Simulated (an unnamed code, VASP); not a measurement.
## Two plane-wave programs on TiGe4

```xyz
5
Lattice="4.7848 0.0000 0.0000 0.0000 4.7848 0.0000 0.0000 0.0000 4.7848" Properties=species:S:1:pos:R:3 pbc="T T T"
Ti    0.0000    0.0000    0.0000
Ge    1.4707    1.4707    1.4707
Ge    3.3141    3.3141    1.4707
Ge    1.4707    3.3141    3.3141
Ge    3.3141    1.4707    3.3141
```

Change from the starting cell: species swapped into the SnI4 type (P-43m, No. 215).

Alike in both runs: functional PBE; k mesh 8 × 8 × 8; occupations gaussian, width 0.1 eV; no spin polarisation.

The unnamed code relaxed the structure, and its values are those at the end. VASP's run is a single point on that final structure, the one shown.

```csv
,VASP,unnamed code
version,VASP 6.6.1,unnamed code
potentials or method,"VASP PAW PBE potentials, release 64 (Ti_sv, Ge_d)","scalar-relativistic, plane waves, PAW"
plane-wave cutoff (eV),520,420
valence electrons in the cell,68,68
```

|  | VASP | unnamed code | unnamed code less VASP |
| --- | --- | --- | --- |
| gap on the k mesh at the Fermi level (eV) | none | none | - |
| pressure (GPa) | 0.0 | 0.0 | -0.01 |
| rms of the force components (eV/Å) | 0.008 | 0.004 | -0.0042 |

A gap of «none» marks a metal or a gap that the smearing closes.

Run times:

|  | unnamed code | VASP |
| --- | --- | --- |
| wall time | 84 s | not given |
| run on | 1 thread | 1 core |
| processor | Intel Xeon at 2.5 GHz (Skylake/Cascade Lake) | Intel Xeon 6975P-C (Granite Rapids) |
| launch command | `dft run input.yaml --threads 1 --pin off --max-ram 2560MiB --backend cpu --events-out ev --progress --plain --runs-dir out` | `mpirun -np 1 vasp_std > vasp.out` |

Each time is that of a single run on a host shared with other jobs, which can slow it. The unnamed code's time covers its whole relaxation, of 3 steps. The unnamed code was a development build.
